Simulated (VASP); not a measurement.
# VCrC2 (R-3m) in VASP: notebook

The runs below take VCrC2 through single point, with PBE.

Everything below comes from runs of VASP 6.6.1. Logs are shortened: lines on timing, memory, paths and dates and some standing lists are left out, and cuts for length are marked.

## Step 1: The cell of the first run

It takes space group R-3m (No. 166, trigonal). The conventional cell has a = 2.979 Å, b = 2.979 Å, c = 14.497 Å, α = 90.00°, β = 90.00°, γ = 120.00°. Cr (site symmetry -3m) has 6 C at 2.09 Å within 2.8 Å. V (site symmetry -3m) has 6 C at 2.11 Å within 2.8 Å. Within 2.8 Å of C (site symmetry 3m) lie 3 Cr at 2.09 Å and 3 V at 2.11 Å.

## Step 2: Single point, PBE, collinear spin, ferromagnetic start

Input file INCAR:

```
PREC = Accurate
ENCUT = 520
EDIFF = 1E-7
ISMEAR = -1
SIGMA = 0.05
LREAL = False
LASPH = True
NELM = 150
ALGO = Normal
ISIF = 2
LWAVE = False
LCHARG = False
ISPIN = 2
MAGMOM = 3 2 0 0
LORBIT = 11
LMAXMIX = 4
GGA = PE
NBANDS = 28
```

Input file KPOINTS:

```
Automatic mesh
0
Gamma
  11 11 11
```

Input file POSCAR:

```
VCrC2
1.0
    1.4892791594      0.8598357235      4.8323380460
   -1.4892791594      0.8598357235      4.8323380460
    0.0000000000     -1.7196714471      4.8323380460
Cr V C
1 1 2
Direct
    0.5000000000      0.5000000000      0.5000000000
    0.0000000000      0.0000000000      0.0000000000
    0.2487590000      0.2487590000      0.2487590000
    0.7512410000      0.7512410000      0.7512410000
```

Potentials or basis: VASP PAW PBE potentials, release 64 (Cr_pv, V_sv, C).

Run with:

```bash
$ cat potpaw_PBE.64/Cr_pv/POTCAR potpaw_PBE.64/V_sv/POTCAR potpaw_PBE.64/C/POTCAR > POTCAR
$ mpirun -np 1 vasp_std > vasp.out
```

OUTCAR:

```text
PREC = Accurate
   ENCUT = 520
   EDIFF = 1E-7
   ISMEAR = -1
   LREAL = False
   LASPH = True
   NELM = 150
   ISIF = 2
   ISPIN = 2
   LORBIT = 11
   GGA = PE

 ion  position               nearest neighbor table
   1  0.500  0.500  0.500-   3 2.09   4 2.09   3 2.09   3 2.09   4 2.09   4 2.09   2 2.97   2 2.97
                             2 2.97   2 2.97   2 2.97   2 2.97
   2  0.000  0.000  0.000-   4 2.11   3 2.11   4 2.11   4 2.11   3 2.11   3 2.11   1 2.97   1 2.97
                             1 2.97   1 2.97   1 2.97   1 2.97
   3  0.249  0.249  0.249-   1 2.09   1 2.09   1 2.09   2 2.11   2 2.11   2 2.11
   4  0.751  0.751  0.751-   1 2.09   1 2.09   1 2.09   2 2.11   2 2.11   2 2.11

  LATTYP: Found a trigonal (rhomboedric) cell.
 ALAT       =     5.1292066518
 COS(alpha) =     0.8313905832

  Lattice vectors:

 A1 = (   1.4892791594,   0.8598357235,   4.8323380460)
 A2 = (  -1.4892791594,   0.8598357235,   4.8323380460)
 A3 = (   0.0000000000,  -1.7196714471,   4.8323380460)

Analysis of symmetry for initial positions (statically):
=====================================================================
 Subroutine PRICEL returns:
 Original cell was already a primitive cell.

 Routine SETGRP: Setting up the symmetry group for a
 trigonal (rhombohedral) supercell.

 Subroutine GETGRP returns: Found 12 space group operations
 (whereof 12 operations were pure point group operations)
 out of a pool of 12 trial point group operations.

The static configuration has the point symmetry D_3d.

Analysis of symmetry for dynamics (positions and initial velocities):
=====================================================================
 Subroutine PRICEL returns:
 Original cell was already a primitive cell.

 Routine SETGRP: Setting up the symmetry group for a
 trigonal (rhombohedral) supercell.

 Subroutine GETGRP returns: Found 12 space group operations
 (whereof 12 operations were pure point group operations)
 out of a pool of 12 trial point group operations.

The dynamic configuration has the point symmetry D_3d.

Analysis of structural, dynamic, and magnetic symmetry:
=====================================================================
 Subroutine PRICEL returns:
 Original cell was already a primitive cell.

 Routine SETGRP: Setting up the symmetry group for a
 trigonal (rhombohedral) supercell.

 Subroutine GETGRP returns: Found 12 space group operations
 (whereof 12 operations were pure point group operations)
 out of a pool of 12 trial point group operations.

The overall configuration has the point symmetry D_3d.

 Subroutine INISYM returns: Found 12 space group operations
 (whereof 12 operations are pure point group operations),
 and found     1 'primitive' translations

----------------------------------------------------------------------------------------

                                     Primitive cell

  volume of cell :      37.1279

  direct lattice vectors                    reciprocal lattice vectors
     1.489279159  0.859835724  4.832338046     0.335732893  0.193835476  0.068979722
    -1.489279159  0.859835724  4.832338046    -0.335732893  0.193835476  0.068979722
     0.000000000 -1.719671447  4.832338046     0.000000000 -0.387670952  0.068979722

  length of vectors
     5.129206652  5.129206652  5.129206652     0.393760040  0.393760040  0.393760040

  position of ions in fractional coordinates (direct lattice)
     0.500000000  0.500000000  0.500000000
     0.000000000  0.000000000  0.000000000
     0.248759000  0.248759000  0.248759000
     0.751241000  0.751241000  0.751241000

  ion indices of the primitive-cell ions
   primitive index   ion index
                 1           1
                 2           2
                 3           3
                 4           4

----------------------------------------------------------------------------------------

 KPOINTS: Automatic mesh

Automatic generation of k-mesh.
 Grid dimensions read from file:
 generate k-points for:   11   11   11

 Generating k-lattice:

  Cartesian coordinates                     Fractional coordinates (reciprocal lattice)
     0.030521172  0.017621407  0.006270884     0.090909091  0.000000000  0.000000000
    -0.030521172  0.017621407  0.006270884     0.000000000  0.090909091  0.000000000
     0.000000000 -0.035242814  0.006270884    -0.000000000 -0.000000000  0.090909091

  Length of vectors
     0.035796367  0.035796367  0.035796367

  Shift w.r.t. Gamma in fractional coordinates (k-lattice)
     0.000000000  0.000000000  0.000000000

 Subroutine IBZKPT returns following result:
 ===========================================

 Found    146 irreducible k-points:

 Following reciprocal coordinates:
            Coordinates               Weight
  0.000000  0.000000  0.000000      1.000000
  0.090909 -0.000000  0.000000      6.000000
  0.181818 -0.000000 -0.000000      6.000000
  0.272727 -0.000000  0.000000      6.000000
  0.363636 -0.000000  0.000000      6.000000
  0.454545 -0.000000  0.000000      6.000000
[... 16 lines left out ...]
 -0.272727  0.181818 -0.000000     12.000000
 -0.181818  0.181818  0.000000      6.000000
 [... further k-points ...]
   k-points           NKPTS =    146   k-points in BZ     NKDIM =    146   number of bands    NBANDS=     28
   number of dos      NEDOS =    301   number of ions     NIONS =      4
   total plane-waves  NPLWV =  64000
   dimension x,y,z NGX =    40 NGY =   40 NGZ =   40
   dimension x,y,z NGXF=    80 NGYF=   80 NGZF=   80
   ions per type =               1   1   2
   NGX,Y,Z   is equivalent  to a cutoff of  12.96, 12.96, 12.96 a.u.
   NGXF,Y,Z  is equivalent  to a cutoff of  25.93, 25.93, 25.93 a.u.
 SYSTEM =  unknown system
   PREC   = accura    normal or accurate (medium, high low for compatibility)
   ISTART =      0    job   : 0-new  1-cont  2-samecut
   ICHARG =      2    charge: 1-file 2-atom 10-const
   ISPIN  =      2    spin polarized calculation?
   LNONCOLLINEAR =      F non collinear calculations
   LSORBIT =      F    spin-orbit coupling
   LASPH  =      T    aspherical Exc in radial PAW
   ENCUT  =  520.0 eV  38.22 Ry    6.18 a.u.   9.54  9.54  9.54*2*pi/ulx,y,z
   NELM   =    150;   NELMIN=  2; NELMDL= -5     # of ELM steps
   EDIFF  = 0.1E-06   stopping-criterion for ELM
   LREAL  =      F    real-space projection
   EDIFFG = 0.1E-05   stopping-criterion for IOM
   NSW    =      0    number of steps for IOM
   IBRION =     -1    ionic relax: 0-MD 1-quasi-New 2-CG
   NFREE  =      0    steps in history (QN), initial steepest desc. (CG)
   ISIF   =      2    stress and relaxation
   ISYM   =      2    0-nonsym 1-usesym 2-fastsym
   POTIM  = 0.5000    time-step for ionic-motion
   TEBEG  =    0.0;   TEEND  =   0.0 temperature during run
   PSTRESS=    0.0 pullay stress
   NELECT =      33.0000    total number of electrons
   NUPDOWN=      -1.0000    fix difference up-down
   EMIN   =  10.00;   EMAX   =-10.00  energy-range for DOS
   EFERMI =   0.00;   METHOD = LEGACY
   ISMEAR =    -1;   SIGMA  =   0.05  broadening in eV -4-tet -1-fermi 0-gaus
   EFERMI_NEDOS =   21; number of points for ismear=-14 and -15
   IALGO  =     38    algorithm
   IMIX   =      4    mixing-type and parameters
     AMIX     =   0.40;   BMIX     =  1.00
     AMIX_MAG =   1.60;   BMIX_MAG =  1.00
  volume/ion in A,a.u.               =       9.28        62.64
  Fermi-wavevector in a.u.,A,eV,Ry     =   1.574029  2.974484 33.709354  2.477568
  Thomas-Fermi vector in A             =   2.675225
   LORBIT       =     11    0 simple, 1 ext, 2 COOP (PROOUT), +10 PAW based schemes
   GGA     = PE    functional components
   LHFCALC =     F    Hartree Fock is set to
   AEXX    =    0.0000 exact exchange contribution
   IVDW    =     0    specifies the selected vdW correction
   LEPSILON=     F    determine dielectric tensor
   LRPA    =     F    only Hartree local field effects (RPA)
 spin polarized calculation
  energy-cutoff  :      520.00
  volume of cell :       37.13
 maximum number of plane-waves:      1031
 NGX is ok and might be reduce to    40

 number of electron      32.9999999 magnetization       0.0018332

 number of electron      32.9999999 magnetization      -0.0006926

 Free energy of the ion-electron system (eV)
  ---------------------------------------------------
  ext. energy  EPLUGINS =         0.00000000
  ---------------------------------------------------
  free energy    TOTEN  =       -37.32188817 eV

  energy without entropy =      -37.29055236  energy(sigma->0) =      -37.30622026

 E-fermi :  10.2825     XC(G=0): -13.2450

 val. band max:       10.2799448778   @ k =   0.4545   0.3636   0.3636
 cond. band min:      10.2825743211   @ k =  -0.2727   0.2727   0.0000
 fundamental gap:      0.0026294433
 Fermi energy:        10.2825192460

 spin component 1

 k-point     1 :       0.0000    0.0000    0.0000
  band No.  band energies     occupation
      1     -54.7611      1.00000
      2     -33.5024      1.00000
      3     -33.4512      1.00000
      4     -33.4512      1.00000
      5     -28.6682      1.00000
      6     -28.4451      1.00000
[... 20 lines left out ...]
     27      18.1460      0.00000
     28      20.9070      0.00000

 k-point     2 :       0.0909   -0.0000    0.0000
  band No.  band energies     occupation
      1     -54.7583      1.00000
      2     -33.5000      1.00000
      3     -33.4645      1.00000
      4     -33.4543      1.00000
      5     -28.6647      1.00000
      6     -28.4676      1.00000
[... 20 lines left out ...]
     27      18.8428      0.00000
     28      21.2054      0.00000

 k-point     3 :       0.1818   -0.0000   -0.0000
  band No.  band energies     occupation
      1     -54.7508      1.00000
      2     -33.5001      1.00000
      3     -33.4933      1.00000
      4     -33.4627      1.00000
      5     -28.6554      1.00000
      6     -28.5277      1.00000
[... 616 lines left out ...]
      3     -33.5082      1.00000
      4     -33.4744      1.00000
      5     -28.6681      1.00000
      6     -28.6267      1.00000
[... 20 lines left out ...]
     27      21.5316      0.00000
     28      23.0157      0.00000

 k-point    24 :      -0.1818    0.1818    0.0000
  band No.  band energies     occupation
      1     -54.7361      1.00000
      2     -33.5578      1.00000
      3     -33.4900      1.00000
      4     -33.4809      1.00000
      5     -28.6365      1.00000
      6     -28.6247      1.00000
[... 20 lines left out ...]
     27      21.9772      0.00000
     28      22.4505      0.00000

 [... further k-points ...]

 spin component 2

 k-point     1 :       0.0000    0.0000    0.0000
  band No.  band energies     occupation
      1     -54.7619      1.00000
      2     -33.5023      1.00000
      3     -33.4514      1.00000
      4     -33.4514      1.00000
      5     -28.6690      1.00000
      6     -28.4457      1.00000
[... 20 lines left out ...]
     27      18.1459      0.00000
     28      20.9071      0.00000

 k-point     2 :       0.0909   -0.0000    0.0000
  band No.  band energies     occupation
      1     -54.7590      1.00000
      2     -33.4999      1.00000
      3     -33.4647      1.00000
      4     -33.4545      1.00000
      5     -28.6655      1.00000
      6     -28.4683      1.00000
[... 20 lines left out ...]
     27      18.8428      0.00000
     28      21.2055      0.00000

 k-point     3 :       0.1818   -0.0000   -0.0000
  band No.  band energies     occupation
      1     -54.7515      1.00000
      2     -33.5003      1.00000
      3     -33.4932      1.00000
      4     -33.4629      1.00000
      5     -28.6562      1.00000
      6     -28.5283      1.00000
[... 616 lines left out ...]
      3     -33.5084      1.00000
      4     -33.4743      1.00000
      5     -28.6688      1.00000
      6     -28.6275      1.00000
[... 20 lines left out ...]
     27      21.5315      0.00000
     28      23.0156      0.00000

 k-point    24 :      -0.1818    0.1818    0.0000
  band No.  band energies     occupation
      1     -54.7369      1.00000
      2     -33.5580      1.00000
      3     -33.4902      1.00000
      4     -33.4808      1.00000
      5     -28.6373      1.00000
      6     -28.6254      1.00000
[... 20 lines left out ...]
     27      21.9772      0.00000
     28      22.4505      0.00000

 [... further k-points ...]

------------------------ aborting loop because EDIFF is reached ----------------------------------------

  FORCE on cell =-STRESS in cart. coord.  units (eV):
  Direction    XX          YY          ZZ          XY          YZ          ZX
  --------------------------------------------------------------------------------------
  -------------------------------------------------------------------------------------
  Total       -4.1961693     -4.1961693     -4.1999316      0.0000000      0.0000000      0.0000000
  in kB     -181.0770590   -181.0770590   -181.2394139      0.0000000      0.0000000      0.0000000
  external PRESSURE =    -181.1311773 kB  Pullay stress =       0.0000000 kB

 VOLUME and BASIS-vectors are now :
 -----------------------------------------------------------------------------
  energy-cutoff  :      520.00
  volume of cell :       37.13
      direct lattice vectors                 reciprocal lattice vectors
     1.489279159  0.859835724  4.832338046     0.335732893  0.193835476  0.068979722
    -1.489279159  0.859835724  4.832338046    -0.335732893  0.193835476  0.068979722
     0.000000000 -1.719671447  4.832338046     0.000000000 -0.387670952  0.068979722

 POSITION                                       TOTAL-FORCE (eV/Angst)
 -----------------------------------------------------------------------------------
      0.00000     -0.00000      7.24851         0.000000      0.000000     -0.000000
      0.00000      0.00000      0.00000        -0.000000     -0.000000     -0.000000
      0.00000     -0.00000      3.60626        -0.000000     -0.000000      0.042248
      0.00000     -0.00000     10.89075        -0.000000      0.000000     -0.042248
 -----------------------------------------------------------------------------------
    total drift:                                0.000000      0.000000      0.000000

  FREE ENERGIE OF THE ION-ELECTRON SYSTEM (eV)
  ---------------------------------------------------
  free  energy   TOTEN  =       -37.3218881654 eV

  energy  without entropy=      -37.2905523615  energy(sigma->0) =      -37.30622026

 total charge

# of ion       s       p       d       tot
------------------------------------------
    1        0.314   6.401   4.242  10.957
    2        2.248   6.290   3.099  11.637
    3        0.888   1.486   0.000   2.373
    4        0.888   1.486   0.000   2.373
--------------------------------------------------
tot          4.337  15.662   7.342  27.341

 magnetization (x)

# of ion       s       p       d       tot
------------------------------------------
    1        0.000   0.000  -0.000  -0.000
    2       -0.000  -0.000  -0.001  -0.001
    3        0.000   0.000   0.000   0.000
    4        0.000   0.000   0.000   0.000
--------------------------------------------------
tot          0.000   0.000  -0.001  -0.001
```

Run time: 13 min. Hardware: 1 thread of Intel Xeon Platinum 8488C (Sapphire Rapids), shared host; peak memory 0.47 GiB.

What came out:

```
Free energy                                           : -37.3219 eV
Pressure                                              : -18.1 GPa
Largest force                                         : 0.042 eV/Å
Net moment                                            : 0.00 μB per cell
Valence electrons inside the program's atomic spheres : Cr 10.96; V 11.64; C 2.37
```

Forces on the atoms (eV/Å):
```
Cr   0.000  0.000  0.000
V    0.000  0.000  0.000
C    0.000  0.000  0.042
C    0.000  0.000 -0.042
```

Levels at points of the mesh, in eV from the Fermi level:
Spin up:
```csv
k point,band 13,band 14,band 15,band 16,band 17,band 18,band 19,band 20,band 21,band 22
"(0.00, 0.00, 0.00)",-1.33,-1.33,-1.26,-0.48,-0.48,0.63,0.63,0.91,0.91,0.99
```
Spin down:
```csv
k point,band 13,band 14,band 15,band 16,band 17,band 18,band 19,band 20,band 21,band 22
"(0.00, 0.00, 0.00)",-1.33,-1.33,-1.26,-0.48,-0.48,0.63,0.63,0.91,0.91,0.99
```

Caveat: the cell stands under tension; an empty level that is flat over the whole mesh can mark a ghost state of the potentials, or a narrow d or f band; the moments typed at the start vanished in this run.

[end of part 1 of 2]
